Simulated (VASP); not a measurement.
# Mo (Pm-3m) in VASP: further runs

Runs on Mo. Level: PBE. Tasks: electric field gradients, density of states.

Everything below comes from runs of VASP 6.6.1. Logs are shortened: lines on timing, memory, paths and dates and some standing lists are left out, and cuts for length are marked.

## Step 1: The cell of the first run

Symmetry: Pm-3m, No. 221, cubic system. Conventional cell: a = 2.587 Å, b = 2.587 Å, c = 2.587 Å, α = 90.00°, β = 90.00°, γ = 90.00°. Within 3.4 Å of Mo (site symmetry m-3m) lie 6 Mo at 2.59 Å.

## Step 2: Electric field gradients, PBE (volume scaled by 0.98)

INCAR reads:

```
PREC = Accurate
ENCUT = 520
EDIFF = 1E-8
ISMEAR = -1
SIGMA = 0.03
LREAL = False
LASPH = True
NELM = 100
ALGO = Normal
ISIF = 2
LWAVE = False
LCHARG = False
GGA = PE
LEFG = True
NBANDS = 13
```

KPOINTS reads:

```
regular mesh
0
Gamma
  12 12 12
```

POSCAR reads:

```
Mo
1.0
    2.5873952999      0.0000000000      0.0000000000
    0.0000000000      2.5873952999      0.0000000000
    0.0000000000      0.0000000000      2.5873952999
Mo
1
Direct
    0.0000000000      0.0000000000      0.0000000000
```

Potentials or basis: VASP PAW PBE potentials, release 64 (Mo_sv).

Run with:

```sh
cat potpaw_PBE.64/Mo_sv/POTCAR > POTCAR
mpirun -np 1 vasp_std > vasp.out
```

OUTCAR:

```text
PREC = Accurate
   ENCUT = 520
   EDIFF = 1E-8
   ISMEAR = -1
   LREAL = False
   LASPH = True
   NELM = 100
   ISIF = 2
   GGA = PE

 ion  position               nearest neighbor table
   1  0.000  0.000  0.000-

  LATTYP: Found a simple cubic cell.
 ALAT       =     2.5873952999

  Lattice vectors:

 A1 = (   2.5873952999,   0.0000000000,   0.0000000000)
 A2 = (   0.0000000000,   2.5873952999,   0.0000000000)
 A3 = (   0.0000000000,   0.0000000000,   2.5873952999)

Analysis of symmetry for initial positions (statically):
=====================================================================
 Subroutine PRICEL returns:
 Original cell was already a primitive cell.

 Routine SETGRP: Setting up the symmetry group for a
 simple cubic supercell.

 Subroutine GETGRP returns: Found 48 space group operations
 (whereof 48 operations were pure point group operations)
 out of a pool of 48 trial point group operations.

The static configuration has the point symmetry O_h .

Analysis of symmetry for dynamics (positions and initial velocities):
=====================================================================
 Subroutine PRICEL returns:
 Original cell was already a primitive cell.

 Routine SETGRP: Setting up the symmetry group for a
 simple cubic supercell.

 Subroutine GETGRP returns: Found 48 space group operations
 (whereof 48 operations were pure point group operations)
 out of a pool of 48 trial point group operations.

The dynamic configuration has the point symmetry O_h .

 Subroutine INISYM returns: Found 48 space group operations
 (whereof 48 operations are pure point group operations),
 and found     1 'primitive' translations

----------------------------------------------------------------------------------------

                                     Primitive cell

  volume of cell :      17.3216

  direct lattice vectors                    reciprocal lattice vectors
     2.587395300  0.000000000  0.000000000     0.386489069  0.000000000  0.000000000
     0.000000000  2.587395300  0.000000000     0.000000000  0.386489069  0.000000000
     0.000000000  0.000000000  2.587395300     0.000000000  0.000000000  0.386489069

  length of vectors
     2.587395300  2.587395300  2.587395300     0.386489069  0.386489069  0.386489069

  position of ions in fractional coordinates (direct lattice)
     0.000000000  0.000000000  0.000000000

  ion indices of the primitive-cell ions
   primitive index   ion index
                 1           1

----------------------------------------------------------------------------------------

 KPOINTS: regular mesh

Automatic generation of k-mesh.
 Grid dimensions read from file:
 generate k-points for:   12   12   12

 Generating k-lattice:

  Cartesian coordinates                     Fractional coordinates (reciprocal lattice)
     0.032207422  0.000000000  0.000000000     0.083333333  0.000000000  0.000000000
     0.000000000  0.032207422  0.000000000     0.000000000  0.083333333  0.000000000
     0.000000000  0.000000000  0.032207422     0.000000000  0.000000000  0.083333333

  Length of vectors
     0.032207422  0.032207422  0.032207422

  Shift w.r.t. Gamma in fractional coordinates (k-lattice)
     0.000000000  0.000000000  0.000000000

 Subroutine IBZKPT returns following result:
 ===========================================

 Found     84 irreducible k-points:

 Following reciprocal coordinates:
            Coordinates               Weight
  0.000000  0.000000  0.000000      1.000000
  0.083333  0.000000  0.000000      6.000000
  0.166667  0.000000  0.000000      6.000000
  0.250000  0.000000  0.000000      6.000000
  0.333333  0.000000  0.000000      6.000000
  0.416667  0.000000  0.000000      6.000000
[... 16 lines left out ...]
  0.333333  0.333333  0.000000     12.000000
  0.416667  0.333333  0.000000     24.000000
 [... further k-points ...]
   k-points           NKPTS =     84   k-points in BZ     NKDIM =     84   number of bands    NBANDS=     13
   number of dos      NEDOS =    301   number of ions     NIONS =      1
   total plane-waves  NPLWV =   8000
   dimension x,y,z NGX =    20 NGY =   20 NGZ =   20
   dimension x,y,z NGXF=    40 NGYF=   40 NGZF=   40
   ions per type =               1
   NGX,Y,Z   is equivalent  to a cutoff of  12.85, 12.85, 12.85 a.u.
   NGXF,Y,Z  is equivalent  to a cutoff of  25.70, 25.70, 25.70 a.u.
 SYSTEM =  unknown system
   PREC   = accura    normal or accurate (medium, high low for compatibility)
   ISTART =      0    job   : 0-new  1-cont  2-samecut
   ICHARG =      2    charge: 1-file 2-atom 10-const
   ISPIN  =      1    spin polarized calculation?
   LNONCOLLINEAR =      F non collinear calculations
   LSORBIT =      F    spin-orbit coupling
   LASPH  =      T    aspherical Exc in radial PAW
   ENCUT  =  520.0 eV  38.22 Ry    6.18 a.u.   4.81  4.81  4.81*2*pi/ulx,y,z
   NELM   =    100;   NELMIN=  2; NELMDL= -5     # of ELM steps
   EDIFF  = 0.1E-07   stopping-criterion for ELM
   LREAL  =      F    real-space projection
   EDIFFG = 0.1E-06   stopping-criterion for IOM
   NSW    =      0    number of steps for IOM
   IBRION =     -1    ionic relax: 0-MD 1-quasi-New 2-CG
   NFREE  =      0    steps in history (QN), initial steepest desc. (CG)
   ISIF   =      2    stress and relaxation
   ISYM   =      2    0-nonsym 1-usesym 2-fastsym
   POTIM  = 0.5000    time-step for ionic-motion
   TEBEG  =    0.0;   TEEND  =   0.0 temperature during run
   PSTRESS=    0.0 pullay stress
   NELECT =      14.0000    total number of electrons
   NUPDOWN=      -1.0000    fix difference up-down
   EMIN   =  10.00;   EMAX   =-10.00  energy-range for DOS
   EFERMI =   0.00;   METHOD = LEGACY
   ISMEAR =    -1;   SIGMA  =   0.03  broadening in eV -4-tet -1-fermi 0-gaus
   EFERMI_NEDOS =   21; number of points for ismear=-14 and -15
   IALGO  =     38    algorithm
   IMIX   =      4    mixing-type and parameters
     AMIX     =   0.40;   BMIX     =  1.00
     AMIX_MAG =   1.60;   BMIX_MAG =  1.00
  volume/ion in A,a.u.               =      17.32       116.89
  Fermi-wavevector in a.u.,A,eV,Ry     =   1.524947  2.881732 31.639846  2.325463
  Thomas-Fermi vector in A             =   2.633184
   LORBIT       =      0    0 simple, 1 ext, 2 COOP (PROOUT), +10 PAW based schemes
   GGA     = PE    functional components
   LHFCALC =     F    Hartree Fock is set to
   AEXX    =    0.0000 exact exchange contribution
   IVDW    =     0    specifies the selected vdW correction
   LEPSILON=     F    determine dielectric tensor
   LRPA    =     F    only Hartree local field effects (RPA)
 non-spin polarized calculation
  energy-cutoff  :      520.00
  volume of cell :       17.32
 maximum number of plane-waves:       480
 NGX is ok and might be reduce to    20
   NGX =  9   NGY =  9   NGZ =  9

 number of electron      13.9999993 magnetization

 Free energy of the ion-electron system (eV)
  ---------------------------------------------------
  ext. energy  EPLUGINS =         0.00000000
  ---------------------------------------------------
  free energy    TOTEN  =        -9.78455323 eV

  energy without entropy =       -9.78138347  energy(sigma->0) =       -9.78296835

 E-fermi :  10.8252     XC(G=0): -12.6765

 val. band max:       10.8043115825   @ k =   0.3333   0.3333   0.1667
 cond. band min:      10.8546916520   @ k =   0.4167   0.3333   0.1667
 fundamental gap:      0.0503800694
 Fermi energy:        10.8251822694

 k-point     1 :       0.0000    0.0000    0.0000
  band No.  band energies     occupation
      1     -50.2253      2.00000
      2     -23.4650      2.00000
      3     -23.4650      2.00000
      4     -23.4650      2.00000
      5       4.3775      2.00000
      6       6.6587      2.00000
      7       6.6587      2.00000
      8      14.7990      0.00000
      9      14.7990      0.00000
     10      14.7990      0.00000
     11      26.5100      0.00000
     12      26.5100      0.00000
     13      26.5100      0.00000

 k-point     2 :       0.0833    0.0000    0.0000
  band No.  band energies     occupation
      1     -50.2116      2.00000
      2     -23.5760      2.00000
      3     -23.4555      2.00000
      4     -23.4555      2.00000
      5       4.5902      2.00000
      6       6.7131      2.00000
      7       6.9038      2.00000
      8      14.5015      0.00000
      9      14.5015      0.00000
     10      14.8206      0.00000
     11      25.4595      0.00000
[... 339 lines left out ...]
 k-point    24 :       0.4167    0.3333    0.0000
  band No.  band energies     occupation
      1     -49.8806      2.00000
      2     -24.7438      2.00000
      3     -24.4480      2.00000
      4     -23.2308      2.00000
      5       6.4423      2.00000
      6       8.2140      2.00000
      7      12.1771      0.00000
      8      12.7039      0.00000
      9      12.7744      0.00000
     10      14.8503      0.00000
     11      19.9206      0.00000
     12      25.6553      0.00000
     13      27.7976      0.00000

 [... further k-points ...]
[... 5 lines left out ...]
  --------------------------------------------------------------------------------------
  -------------------------------------------------------------------------------------
  Total        0.4938320      0.4938320      0.4938320      0.0000000      0.0000000      0.0000000
  in kB       45.6774080     45.6774080     45.6774080      0.0000000      0.0000000      0.0000000
  external PRESSURE =      45.6774080 kB  Pullay stress =       0.0000000 kB

 VOLUME and BASIS-vectors are now :
 -----------------------------------------------------------------------------
  energy-cutoff  :      520.00
  volume of cell :       17.32
      direct lattice vectors                 reciprocal lattice vectors
     2.587395300  0.000000000  0.000000000     0.386489069  0.000000000  0.000000000
     0.000000000  2.587395300  0.000000000     0.000000000  0.386489069  0.000000000
     0.000000000  0.000000000  2.587395300     0.000000000  0.000000000  0.386489069

 POSITION                                       TOTAL-FORCE (eV/Angst)
 -----------------------------------------------------------------------------------
      0.00000      0.00000      0.00000         0.000000      0.000000      0.000000
 -----------------------------------------------------------------------------------
    total drift:                               -0.000000      0.000000      0.000000

  FREE ENERGIE OF THE ION-ELECTRON SYSTEM (eV)
  ---------------------------------------------------
  free  energy   TOTEN  =        -9.7845532341 eV

  energy  without entropy=       -9.7813834678  energy(sigma->0) =       -9.78296835

 Electric field gradients (V/A^2)
---------------------------------------------------------------------
 ion       V_xx      V_yy      V_zz      V_xy      V_xz      V_yz
---------------------------------------------------------------------
   1       0.000     0.000     0.000    -0.000     0.000     0.000
---------------------------------------------------------------------

 Electric field gradients after diagonalization (V/A^2)
 (convention: |V_zz| > |V_xx| > |V_yy|)
----------------------------------------------------------------------
 ion       V_xx      V_yy      V_zz     asymmetry (V_yy - V_xx)/ V_zz
----------------------------------------------------------------------
   1       0.000     0.000     0.000      -0.185
----------------------------------------------------------------------

           NMR quadrupolar parameters

 Cq : quadrupolar parameter    Cq=e*Q*V_zz/h
 eta: asymmetry parameters     (V_yy - V_xx)/ V_zz
 Q  : nuclear electric quadrupole moment in mb (millibarn)
----------------------------------------------------------------------
 ion       Cq(MHz)       eta       Q (mb)
----------------------------------------------------------------------
   1       0.000      -0.185       1.000
----------------------------------------------------------------------
```

Run time: 31 s. Hardware: 1 thread of Intel Xeon 8259CL, shared host; peak memory 0.13 GiB.

What came out:

```yaml
Free_energy: -9.7846 eV
Pressure: 4.6 GPa
Band_gap_on_the_k_mesh: zero (band 7 reaches 12.28 eV, above the bottom of band 8 at 10.06 eV)
```

Caveat: without QUAD_EFG the Cq values of the log hold for a quadrupole moment of 1 mb, not for the nuclei.

## Step 3: Electric field gradients, PBE (volume scaled by 1.02)

INCAR reads:

```
SYSTEM = Mo
ALGO = Normal
EDIFF = 1E-8
ENCUT = 520
GGA = PE
ISIF = 2
ISMEAR = -1
LASPH = .TRUE.
LCHARG = .FALSE.
LEFG = .TRUE.
LREAL = .FALSE.
LWAVE = .FALSE.
NBANDS = 13
NELM = 80
PREC = Accurate
SIGMA = 0.03
```

KPOINTS reads:

```
k-points
0
G
  12 12 12
  0 0 0
```

POSCAR reads:

```
Mo
1.0
    2.6221295829      0.0000000000      0.0000000000
    0.0000000000      2.6221295829      0.0000000000
    0.0000000000      0.0000000000      2.6221295829
Mo
1
Direct
    0.0000000000      0.0000000000      0.0000000000
```

Potentials or basis: VASP PAW PBE potentials, release 64 (Mo_sv).

Run with:

```sh
cat potpaw_PBE.64/Mo_sv/POTCAR > POTCAR
mpirun -np 1 vasp_std > vasp.out
```

OUTCAR:

```text
SYSTEM = Mo
   EDIFF = 1E-8
   ENCUT = 520
   GGA = PE
   ISIF = 2
   ISMEAR = -1
   LASPH = .TRUE.
   LREAL = .FALSE.
   NELM = 80
   PREC = Accurate

 ion  position               nearest neighbor table
   1  0.000  0.000  0.000-

  LATTYP: Found a simple cubic cell.
 ALAT       =     2.6221295829

  Lattice vectors:

 A1 = (   2.6221295829,   0.0000000000,   0.0000000000)
 A2 = (   0.0000000000,   2.6221295829,   0.0000000000)
 A3 = (   0.0000000000,   0.0000000000,   2.6221295829)

[... 588 lines left out ...]
    total drift:                                0.000000      0.000000      0.000000

  FREE ENERGIE OF THE ION-ELECTRON SYSTEM (eV)
  ---------------------------------------------------
  free  energy   TOTEN  =        -9.7870572440 eV

  energy  without entropy=       -9.7838709768  energy(sigma->0) =       -9.78546411

 Electric field gradients (V/A^2)
---------------------------------------------------------------------
 ion       V_xx      V_yy      V_zz      V_xy      V_xz      V_yz
---------------------------------------------------------------------
   1       0.000     0.000     0.000    -0.000     0.000     0.000
---------------------------------------------------------------------

 Electric field gradients after diagonalization (V/A^2)
 (convention: |V_zz| > |V_xx| > |V_yy|)
----------------------------------------------------------------------
 ion       V_xx      V_yy      V_zz     asymmetry (V_yy - V_xx)/ V_zz
----------------------------------------------------------------------
   1       0.000     0.000     0.000      -0.074
----------------------------------------------------------------------

           NMR quadrupolar parameters

 Cq : quadrupolar parameter    Cq=e*Q*V_zz/h
 eta: asymmetry parameters     (V_yy - V_xx)/ V_zz
 Q  : nuclear electric quadrupole moment in mb (millibarn)
----------------------------------------------------------------------
 ion       Cq(MHz)       eta       Q (mb)
----------------------------------------------------------------------
   1       0.000      -0.074       1.000
----------------------------------------------------------------------
```

OSZICAR:

```text
N       E                     dE             d eps       ncg     rms          rms(c)
DAV:   1     0.969008558105E+02    0.96901E+02   -0.81440E+03  2192   0.110E+03
DAV:   2    -0.899060706754E+01   -0.10589E+03   -0.10167E+03  2544   0.306E+02
DAV:   3    -0.102282574266E+02   -0.12377E+01   -0.12344E+01  2479   0.337E+01
DAV:   4    -0.102314520901E+02   -0.31947E-02   -0.31946E-02  2439   0.209E+00
DAV:   5    -0.102314770632E+02   -0.24973E-04   -0.24974E-04  2514   0.163E-01    0.113E+01
DAV:   6    -0.983086550927E+01    0.40061E+00   -0.56010E-01  2204   0.867E+00    0.340E+00
DAV:   7    -0.978872121373E+01    0.42144E-01   -0.91622E-02  2389   0.335E+00    0.783E-01
DAV:   8    -0.978702142775E+01    0.16998E-02   -0.37185E-03  2219   0.758E-01    0.704E-02
DAV:   9    -0.978705468036E+01   -0.33253E-04   -0.66527E-05  2639   0.105E-01    0.442E-02
DAV:  10    -0.978705708974E+01   -0.24094E-05   -0.16600E-05  2269   0.477E-02    0.355E-03
DAV:  11    -0.978705735611E+01   -0.26637E-06   -0.21006E-07  2469   0.571E-03    0.113E-03
DAV:  12    -0.978705723081E+01    0.12530E-06   -0.17691E-08  2374   0.158E-03    0.154E-04
DAV:  13    -0.978705724211E+01   -0.11306E-07   -0.24402E-10  1157   0.146E-04    0.228E-05
DAV:  14    -0.978705724399E+01   -0.18813E-08   -0.44721E-11  1102   0.848E-05
   1 F= -.97870572E+01 E0= -.97854641E+01  d E =-.318627E-02
```

Wall time 27 s (1 thread of Intel Xeon 8259CL, shared host); peak memory 0.14 GiB.

Results:

- Free energy: -9.7871 eV
- Pressure: -3.3 GPa
- Band gap on the k mesh: zero (band 7 reaches 11.64 eV, above the bottom of band 8 at 9.56 eV)

Caveat: without QUAD_EFG the Cq values of the log hold for a quadrupole moment of 1 mb, not for the nuclei.

[end of part 1 of 2]
